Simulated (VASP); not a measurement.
# BP in VASP: notebook

The runs below take BP through single point, with r2SCAN.

Everything below comes from runs of VASP 6.6.1. Logs are shortened: lines on timing, memory, paths and dates and some standing lists are left out, and cuts for length are marked.

## (1) The cell of the first run

The cell holds a sheet with vacuum, 2 atoms: a = 3.200 Å, b = 3.200 Å, c = 14.000 Å, α = 90.00°, β = 90.00°, γ = 120.00°.

## (2) Single point, r2SCAN

File POSCAR:

```
BP
1.0
    3.2000000000      0.0000000000      0.0000000000
   -1.6000000000      2.7712812921      0.0000000000
    0.0000000000      0.0000000000     14.0000000000
B P
1 1
Direct
    0.3333330000      0.6666670000      0.5000000000
    0.6666670000      0.3333330000      0.5000000000
```

File INCAR.step1:

```
PREC     = Accurate       # precision mode
ENCUT    = 460            # plane-wave cutoff, eV
ISMEAR   = 0              # smearing method
SIGMA    = 0.03           # smearing width, eV
LREAL    = F              # projectors in reciprocal space
LASPH    = T              # aspherical terms in the spheres
NELM     = 120            # most SCF steps
LDIPOL   = T            
IDIPOL   = 3            
DIPOL    = 0.5 0.5 0.500
NBANDS   = 11             # bands
GGA      = PE             # functional
ALGO     = Normal         # electronic algorithm
EDIFF    = 1E-5           # SCF threshold, eV
LWAVE    = T              # write WAVECAR
LCHARG   = F              # write CHGCAR
GGA_COMPAT= F            
NELMDL   = -8
```

File INCAR.step2:

```
PREC     = Accurate       # precision mode
ENCUT    = 460            # plane-wave cutoff, eV
EDIFF    = 1E-6           # SCF threshold, eV
ISMEAR   = 0              # smearing method
SIGMA    = 0.03           # smearing width, eV
LREAL    = F              # projectors in reciprocal space
LASPH    = T              # aspherical terms in the spheres
NELM     = 120            # most SCF steps
ALGO     = Normal         # electronic algorithm
ISIF     = 2              # what is computed and relaxed
LWAVE    = F              # write WAVECAR
LCHARG   = T              # write CHGCAR
LDIPOL   = T            
IDIPOL   = 3            
DIPOL    = 0.5 0.5 0.500
METAGGA  = R2SCAN         # meta-GGA
LMIXTAU  = T            
LELF     = T              # ELF
LVHAR    = T            
LVACPOTAV= T            
NBANDS   = 11             # bands
ISTART   = 1            
GGA_COMPAT= F
```

File KPOINTS:

```
regular mesh
0
Gamma
  12 12 1
```

Potentials or basis: VASP PAW PBE potentials, release 64 (B, P).

Started as:

```console
> cat potpaw_PBE.64/B/POTCAR potpaw_PBE.64/P/POTCAR > POTCAR
> cp INCAR.step1 INCAR
> mpirun -np 1 vasp_std > vasp.out
> cp INCAR.step2 INCAR
> mpirun -np 1 vasp_std > vasp.out
```

OUTCAR:

```text
PREC = Accurate
   ENCUT = 460
   EDIFF = 1E-6
   ISMEAR = 0
   LREAL = F
   LASPH = T
   NELM = 120
   ISIF = 2
   METAGGA = R2SCAN
   ISTART = 1

 ion  position               nearest neighbor table
   1  0.333  0.667  0.500-   2 1.85   2 1.85   2 1.85
   2  0.667  0.333  0.500-   1 1.85   1 1.85   1 1.85

  LATTYP: Found a hexagonal cell.
 ALAT       =     3.2000000000
 C/A-ratio  =     4.3750000000

  Lattice vectors:

 A1 = (   3.2000000000,   0.0000000000,   0.0000000000)
 A2 = (  -1.6000000000,   2.7712812921,   0.0000000000)
 A3 = (   0.0000000000,   0.0000000000,  14.0000000000)

Analysis of symmetry for initial positions (statically):
=====================================================================
 Subroutine PRICEL returns:
 Original cell was already a primitive cell.

 Routine SETGRP: Setting up the symmetry group for a
 hexagonal supercell.

 Subroutine GETGRP returns: Found 12 space group operations
 (whereof 12 operations were pure point group operations)
 out of a pool of 24 trial point group operations.

The static configuration has the point symmetry D_3h.

Analysis of symmetry for dynamics (positions and initial velocities):
=====================================================================
 Subroutine PRICEL returns:
 Original cell was already a primitive cell.

 Routine SETGRP: Setting up the symmetry group for a
 hexagonal supercell.

 Subroutine GETGRP returns: Found 12 space group operations
 (whereof 12 operations were pure point group operations)
 out of a pool of 24 trial point group operations.

The dynamic configuration has the point symmetry D_3h.

 Subroutine INISYM returns: Found 12 space group operations
 (whereof 12 operations are pure point group operations),
 and found     1 'primitive' translations

----------------------------------------------------------------------------------------

                                     Primitive cell

  volume of cell :     124.1534

  direct lattice vectors                    reciprocal lattice vectors
     3.200000000  0.000000000  0.000000000     0.312500000  0.180421959  0.000000000
    -1.600000000  2.771281292  0.000000000     0.000000000  0.360843918  0.000000000
     0.000000000  0.000000000 14.000000000     0.000000000  0.000000000  0.071428571

  length of vectors
     3.200000000  3.200000000 14.000000000     0.360843918  0.360843918  0.071428571

  position of ions in fractional coordinates (direct lattice)
     0.333333000  0.666667000  0.500000000
     0.666667000  0.333333000  0.500000000

  ion indices of the primitive-cell ions
   primitive index   ion index
                 1           1
                 2           2

----------------------------------------------------------------------------------------

 KPOINTS: regular mesh

Automatic generation of k-mesh.
 Grid dimensions read from file:
 generate k-points for:   12   12    1

 Generating k-lattice:

  Cartesian coordinates                     Fractional coordinates (reciprocal lattice)
     0.026041667  0.015035163  0.000000000     0.083333333  0.000000000  0.000000000
     0.000000000  0.030070327  0.000000000     0.000000000  0.083333333  0.000000000
     0.000000000  0.000000000  0.071428571     0.000000000  0.000000000  1.000000000

  Length of vectors
     0.030070327  0.030070327  0.071428571

  Shift w.r.t. Gamma in fractional coordinates (k-lattice)
     0.000000000  0.000000000  0.000000000

 Subroutine IBZKPT returns following result:
 ===========================================

 Found     19 irreducible k-points:

 Following reciprocal coordinates:
            Coordinates               Weight
  0.000000  0.000000  0.000000      1.000000
  0.083333  0.000000  0.000000      6.000000
  0.166667  0.000000  0.000000      6.000000
  0.250000  0.000000  0.000000      6.000000
  0.333333  0.000000  0.000000      6.000000
  0.416667  0.000000  0.000000      6.000000
[... 11 lines left out ...]
  0.333333  0.250000  0.000000     12.000000
  0.333333  0.333333  0.000000      2.000000
   k-points           NKPTS =     19   k-points in BZ     NKDIM =     19   number of bands    NBANDS=     11
   number of dos      NEDOS =    301   number of ions     NIONS =      2
   total plane-waves  NPLWV =  56448
   dimension x,y,z NGX =    24 NGY =   24 NGZ =   98
   dimension x,y,z NGXF=    48 NGYF=   48 NGZF=  196
   ions per type =               1   1
   NGX,Y,Z   is equivalent  to a cutoff of  12.47, 12.47, 11.64 a.u.
   NGXF,Y,Z  is equivalent  to a cutoff of  24.94, 24.94, 23.27 a.u.
 SYSTEM =  unknown system
   PREC   = accura    normal or accurate (medium, high low for compatibility)
   ISTART =      1    job   : 0-new  1-cont  2-samecut
   ICHARG =      0    charge: 1-file 2-atom 10-const
   ISPIN  =      1    spin polarized calculation?
   LNONCOLLINEAR =      F non collinear calculations
   LSORBIT =      F    spin-orbit coupling
   LASPH  =      T    aspherical Exc in radial PAW
   ENCUT  =  460.0 eV  33.81 Ry    5.81 a.u.   5.60  5.60 24.48*2*pi/ulx,y,z
   NELM   =    120;   NELMIN=  2; NELMDL=  0     # of ELM steps
   EDIFF  = 0.1E-05   stopping-criterion for ELM
   LREAL  =      F    real-space projection
   EDIFFG = 0.1E-04   stopping-criterion for IOM
   NSW    =      0    number of steps for IOM
   IBRION =     -1    ionic relax: 0-MD 1-quasi-New 2-CG
   NFREE  =      0    steps in history (QN), initial steepest desc. (CG)
   ISIF   =      2    stress and relaxation
   ISYM   =      2    0-nonsym 1-usesym 2-fastsym
   POTIM  = 0.5000    time-step for ionic-motion
   TEBEG  =    0.0;   TEEND  =   0.0 temperature during run
   PSTRESS=    0.0 pullay stress
   NELECT =       8.0000    total number of electrons
   NUPDOWN=      -1.0000    fix difference up-down
   EMIN   =  10.00;   EMAX   =-10.00  energy-range for DOS
   EFERMI =   0.00;   METHOD = LEGACY
   ISMEAR =     0;   SIGMA  =   0.03  broadening in eV -4-tet -1-fermi 0-gaus
   EFERMI_NEDOS =   21; number of points for ismear=-14 and -15
   IALGO  =     38    algorithm
   IMIX   =      4    mixing-type and parameters
     AMIX     =   0.40;   BMIX     =  1.00
     AMIX_MAG =   1.60;   BMIX_MAG =  1.00
  volume/ion in A,a.u.               =      62.08       418.91
  Fermi-wavevector in a.u.,A,eV,Ry     =   0.656325  1.240273  5.860871  0.430762
  Thomas-Fermi vector in A             =   1.727481
   LORBIT       =      0    0 simple, 1 ext, 2 COOP (PROOUT), +10 PAW based schemes
   METAGGA = R2SCAN    functional components
   LHFCALC =     F    Hartree Fock is set to
   AEXX    =    0.0000 exact exchange contribution
   IVDW    =     0    specifies the selected vdW correction
   LEPSILON=     F    determine dielectric tensor
   LRPA    =     F    only Hartree local field effects (RPA)
 non-spin polarized calculation
 Gauss-broadening in eV      SIGMA  =   0.03
  energy-cutoff  :      460.00
  volume of cell :      124.15
 maximum number of plane-waves:      2811
 NGX is ok and might be reduce to    24

 number of electron       8.0000000 magnetization

 dipolmoment           0.000000      0.000000     -0.000000 electrons x Angstroem

 Free energy of the ion-electron system (eV)
  ---------------------------------------------------
  ext. energy  EPLUGINS =         0.00000000
  ---------------------------------------------------
  free energy    TOTEN  =       -16.47703267 eV

  energy without entropy =      -16.47703267  energy(sigma->0) =      -16.47703267

 E-fermi :  -2.7324     XC(G=0):  -3.0122

 val. band max:       -2.9323554240   @ k =   0.3333   0.3333   0.0000
 cond. band min:      -1.8342071019   @ k =   0.3333   0.3333   0.0000
 fundamental gap:      1.0981483221
 Fermi energy:        -2.7323518656

 k-point     1 :       0.0000    0.0000    0.0000
  band No.  band energies     occupation
      1     -17.4046      2.00000
      2      -7.3350      2.00000
      3      -4.6793      2.00000
      4      -4.6792      2.00000
      5       1.2222      0.00000
      6       2.0918      0.00000
      7       2.0919      0.00000
      8       2.6337      0.00000
      9       2.8233      0.00000
     10       3.5609      0.00000
     11       5.5625      0.00000

 k-point     2 :       0.0833    0.0000    0.0000
  band No.  band energies     occupation
      1     -17.2916      2.00000
      2      -7.2123      2.00000
      3      -5.2410      2.00000
      4      -4.8958      2.00000
      5       1.3377      0.00000
      6       1.9392      0.00000
      7       2.5509      0.00000
      8       2.7671      0.00000
      9       3.0044      0.00000
     10       4.0408      0.00000
     11       5.6649      0.00000

 k-point     3 :       0.1667    0.0000    0.0000
  band No.  band energies     occupation
      1     -16.9555      2.00000
      2      -6.8470      2.00000
      3      -6.5718      2.00000
      4      -5.3968      2.00000
      5       1.3953      0.00000
      6       1.8753      0.00000
      7       3.1640      0.00000
      8       3.4348      0.00000
      9       3.7743      0.00000
     10       4.5123      0.00000
     11       5.2097      0.00000

 k-point     4 :       0.2500    0.0000    0.0000
  band No.  band energies     occupation
      1     -16.4070      2.00000
      2      -8.1727      2.00000
      3      -6.2501      2.00000
      4      -5.9457      2.00000
      5       0.9875      0.00000
      6       2.4833      0.00000
      7       2.7100      0.00000
      8       3.8485      0.00000
      9       4.1115      0.00000
     10       5.5065      0.00000
     11       6.4495      0.00000

 k-point     5 :       0.3333    0.0000    0.0000
  band No.  band energies     occupation
      1     -15.6756      2.00000
      2      -9.7592      2.00000
      3      -6.3990      2.00000
      4      -5.4518      2.00000
      5       0.6056      0.00000
      6       0.9674      0.00000
      7       3.3907      0.00000
      8       4.7680      0.00000
      9       5.0443      0.00000
     10       7.4019      0.00000
     11       7.5499      0.00000
[... 141 lines left out ...]
 k-point    16 :       0.4167    0.1667    0.0000
  band No.  band energies     occupation
      1     -14.1157      2.00000
      2     -11.5763      2.00000
      3      -8.2094      2.00000
      4      -3.6682      2.00000
      5      -1.3412      0.00000
      6       2.3624      0.00000
      7       5.1319      0.00000
      8       5.7051      0.00000
      9       6.7684      0.00000
     10       7.8884      0.00000
     11       7.9068      0.00000

 k-point    17 :       0.2500    0.2500    0.0000
  band No.  band energies     occupation
      1     -14.6253      2.00000
      2     -10.5685      2.00000
      3      -8.6050      2.00000
      4      -4.2667      2.00000
      5      -0.4122      0.00000
      6       3.7195      0.00000
      7       4.7408      0.00000
      8       4.7504      0.00000
      9       5.5806      0.00000
     10       6.5233      0.00000
     11       6.5936      0.00000

 k-point    18 :       0.3333    0.2500    0.0000
  band No.  band energies     occupation
      1     -13.9618      2.00000
      2     -11.2867      2.00000
      3      -9.0896      2.00000
      4      -3.4337      2.00000
      5      -1.3738      0.00000
      6       4.0694      0.00000
      7       4.2516      0.00000
      8       5.6935      0.00000
      9       6.8236      0.00000
     10       7.7681      0.00000
     11       7.8794      0.00000

 k-point    19 :       0.3333    0.3333    0.0000
  band No.  band energies     occupation
      1     -13.6712      2.00000
      2     -11.3908      2.00000
      3      -9.5329      2.00000
      4      -2.9324      2.00000
      5      -1.8342      0.00000
      6       3.8653      0.00000
      7       4.9337      0.00000
      8       6.1423      0.00000
      9       7.4538      0.00000
     10       8.3690      0.00000
     11       8.4971      0.00000

------------------------ aborting loop because EDIFF is reached ----------------------------------------

  FORCE on cell =-STRESS in cart. coord.  units (eV):
  Direction    XX          YY          ZZ          XY          YZ          ZX
  --------------------------------------------------------------------------------------
  -------------------------------------------------------------------------------------
  Total        0.0195893      0.0195893     -0.0095392      0.0000000      0.0000000      0.0000000
  in kB        0.2527968      0.2527968     -0.1231015      0.0000000      0.0000000      0.0000000
  external PRESSURE =       0.1274974 kB  Pullay stress =       0.0000000 kB

 VOLUME and BASIS-vectors are now :
 -----------------------------------------------------------------------------
  energy-cutoff  :      460.00
  volume of cell :      124.15
      direct lattice vectors                 reciprocal lattice vectors
     3.200000000  0.000000000  0.000000000     0.312500000  0.180421959  0.000000000
    -1.600000000  2.771281292  0.000000000     0.000000000  0.360843918  0.000000000
     0.000000000  0.000000000 14.000000000     0.000000000  0.000000000  0.071428571

 POSITION                                       TOTAL-FORCE (eV/Angst)
 -----------------------------------------------------------------------------------
     -0.00000      1.84752      7.00000        -0.000000      0.000000      0.000000
      1.60000      0.92376      7.00000         0.000000      0.000000      0.000000
 -----------------------------------------------------------------------------------
    total drift:                               -0.000128      0.000074      0.000000

  FREE ENERGIE OF THE ION-ELECTRON SYSTEM (eV)
  ---------------------------------------------------
  free  energy   TOTEN  =       -16.4770326685 eV

  energy  without entropy=      -16.4770326685  energy(sigma->0) =      -16.47703267

 vacuum level on the upper side and lower side of the slab         2.320         2.320
```

It took 2.1 min on 1 thread of AMD EPYC 7R43 (Zen 3), shared host; peak memory 0.2 GiB.

What came out:

| Item | Value |
| --- | --- |
| Free energy | -16.4770 eV |
| Band gap on the k mesh | 1.10 eV |

Caveat: the PAW data sets were made with another functional, which shifts forces and pressure a little.

## (3) Single point, r2SCAN

This run uses another cell than the first one.

File POSCAR:

```
BP
1.0
    3.2037005526      0.0000000000      0.0000000000
   -1.6018502763      2.7744860647      0.0000000000
    0.0000000000      0.0000000000     23.8000000000
B P
1 1
Direct
    0.3333333333      0.6666666667      0.2941176471
    0.6666666667      0.3333333333      0.2941176471
```

File INCAR.step1:

```
SYSTEM = BP
PREC = Accurate
ENCUT = 460
ISMEAR = 0
SIGMA = 0.03
LREAL = .FALSE.
LASPH = .TRUE.
NELM = 120
LDIPOL = .TRUE.
IDIPOL = 3
DIPOL = 0.5 0.5 0.294
NBANDS = 11
GGA = PE
ALGO = Normal
EDIFF = 1E-5
LWAVE = .TRUE.
LCHARG = .FALSE.
GGA_COMPAT = .FALSE.
NELMDL = -8
```

File INCAR.step2:

```
SYSTEM = BP
PREC = Accurate
ENCUT = 460
EDIFF = 1E-6
ISMEAR = 0
SIGMA = 0.03
LREAL = .FALSE.
LASPH = .TRUE.
NELM = 120
ALGO = Normal
ISIF = 2
LWAVE = .FALSE.
LCHARG = .TRUE.
LDIPOL = .TRUE.
IDIPOL = 3
DIPOL = 0.5 0.5 0.294
METAGGA = R2SCAN
LMIXTAU = .TRUE.
LELF = .TRUE.
LVHAR = .TRUE.
LVACPOTAV = .TRUE.
NBANDS = 11
ISTART = 1
GGA_COMPAT = .FALSE.
```

File KPOINTS:

```
regular mesh
0
G
  12 12 1
  0 0 0
```

Potentials or basis: VASP PAW PBE potentials, release 64 (B, P).

Started as:

```console
> cat potpaw_PBE.64/B/POTCAR potpaw_PBE.64/P/POTCAR > POTCAR
> cp INCAR.step1 INCAR
> mpirun -np 1 vasp_std > vasp.out
> cp INCAR.step2 INCAR
> mpirun -np 1 vasp_std > vasp.out
```

Run time: 4.2 min. Hardware: 1 thread of AMD EPYC 7R43 (Zen 3), shared host; peak memory 0.29 GiB.

Results (log left out):

| Property | Result |
| --- | --- |
| Free energy | -16.4771 eV |
| Band gap on the k mesh | 1.10 eV |

Levels at points of the mesh, in eV from the valence-band top:
| k point | band 2 | band 3 | band 4 | band 5 | band 6 | band 7 |
| --- | --- | --- | --- | --- | --- | --- |
| (0.00, 0.00, 0.00) | -4.39 | -1.75 | -1.75 | 4.18 | 5.01 | 5.01 |
| (0.50, 0.00, 0.00) | -8.83 | -3.85 | -1.09 | 1.67 | 3.19 | 8.42 |

Caveat: the PAW data sets were made with another functional, which shifts forces and pressure a little.
